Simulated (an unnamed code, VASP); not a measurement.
**Two plane-wave programs on SrTiO3**

```
Sr Ti O
1.0
    -2.79472    2.63855    3.78706
     2.63855   -2.79472    3.78706
     2.68496    2.68496   -3.89682
Sr Ti O
2 2 6
Cartesian
  -0.0939 2.6227 1.8386
  2.6227 -0.0939 1.8386
  0.0000 0.0000 0.0000
  -0.0781 -0.0781 3.7871
  -0.0390 -0.0390 1.8935
  -0.1171 -0.1171 5.6806
  1.1197 3.8363 -0.1043
  1.4377 1.1691 -0.0549
  1.4091 -1.3075 3.7816
  1.0911 1.3597 3.7322
```

Change from the starting cell: equal engineering shear yz, xz and xy -0.0400, equal normal strain along x, y and z -0.0300.

Alike in both runs: task single point; functional PBEsol; k mesh 8 × 8 × 8; occupations gaussian, width 0.05 eV; no spin polarisation.

|  | VASP | unnamed code |
| --- | --- | --- |
| version | VASP 6.6.1 | unnamed code |
| potentials or method | VASP PAW PBE potentials, release 64 (Sr_sv, Ti_sv, O) | scalar-relativistic, plane waves, PAW |
| plane-wave cutoff (eV) | 520 | 520 |
| valence electrons in the cell | 80 | 80 |

|  | VASP | unnamed code | unnamed code less VASP |
| --- | --- | --- | --- |
| gap on the k mesh at the Fermi level (eV) | 1.87 | 1.91 | +0.045 |
| least direct gap on the mesh (eV) | 1.89 | 1.93 | +0.045 |
| pressure (GPa) | 22.5 | 21.7 | -0.79 |
| traceless stress, the component that is largest in VASP (GPa) | 7.54 | 7.47 | -0.064 |
| rms of the force components (eV/Å) | 0.088 | 0.085 | -0.0024 |

VASP's potentials were made for PBE, not for PBEsol, and the unnamed code warns of the same on its side. Atom by atom the forces differ by 0.007 eV/Å (rms over components). The functional is the same, so the differences come from potentials, cutoffs and numerics.

How long it took:

|  | VASP | unnamed code |
| --- | --- | --- |
| wall time | not given | 33 s |
| run on | 1 core | 4 threads |
| processor | Intel Xeon Platinum 8259CL (Skylake/Cascade Lake) | Arm Neoverse N1 |
| launch command | `mpirun -np 1 vasp_std > vasp.out` | `dft run input.yaml --threads 4 --pin off --max-ram 8192MiB --backend cpu --events-out ev --progress --plain --runs-dir out` |

Each run was timed once on a host shared with other jobs, which can slow it. A time includes anything else that the run computed. The unnamed code was a development build. These times show the scale of the cost.
